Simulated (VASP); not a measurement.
Here is a VASP 6.6.1 calculation.

Contents of INCAR:

```
PREC     = Accurate       # precision mode
ENCUT    = 500            # plane-wave cutoff, eV
EDIFF    = 1E-6           # SCF threshold, eV
ISMEAR   = 0              # smearing method
SIGMA    = 0.05           # smearing width, eV
LREAL    = False          # projectors in reciprocal space
LASPH    = True           # aspherical terms in the spheres
NELM     = 120            # most SCF steps
ALGO     = Normal         # electronic algorithm
ISIF     = 2              # what is computed and relaxed
LWAVE    = False          # write WAVECAR
LCHARG   = False          # write CHGCAR
GGA      = PE             # functional
NBANDS   = 14             # bands
GGA_COMPAT= False
```

The input KPOINTS:

```
regular mesh
0
Gamma
  6 6 4
```

POSCAR

```
RaB
1.0
    4.5932928173      0.0000000000      0.0000000000
   -2.2966464087      3.9779082668      0.0000000000
    0.0000000000      0.0000000000      4.2221364559
Ra B
1 1
Direct
    0.0000000000      0.0000000000      0.0000000000
    0.6666666667      0.3333333333      0.5000000000
```

Potentials or basis: VASP PAW PBE potentials, release 64 (Ra_sv, B).

Command:

```bash
$ cat potpaw_PBE.64/Ra_sv/POTCAR potpaw_PBE.64/B/POTCAR > POTCAR
$ mpirun -np 1 vasp_std > vasp.out
```

(1) Estimate the pressure.

(2) Predict the band gap on the k mesh.

Answers

(1) -3.4 GPa.

(2) zero (an odd number of electrons rules out a gap without spin polarisation).

Caveat: the k points lie up to 0.37 Å⁻¹ apart, too coarse for converged energies and pressures of a metal; spin-orbit coupling is left out, which moves the levels of the heavy elements; an odd number of electrons without spin polarisation forces a metal; a magnetic or distorted state may lie lower.

Time and hardware: the PBE single point behind this (2 atoms in its input) needed 35 s (wall time) on one MPI rank of Intel Xeon 8259CL. The host was shared with other jobs, which can slow a run.
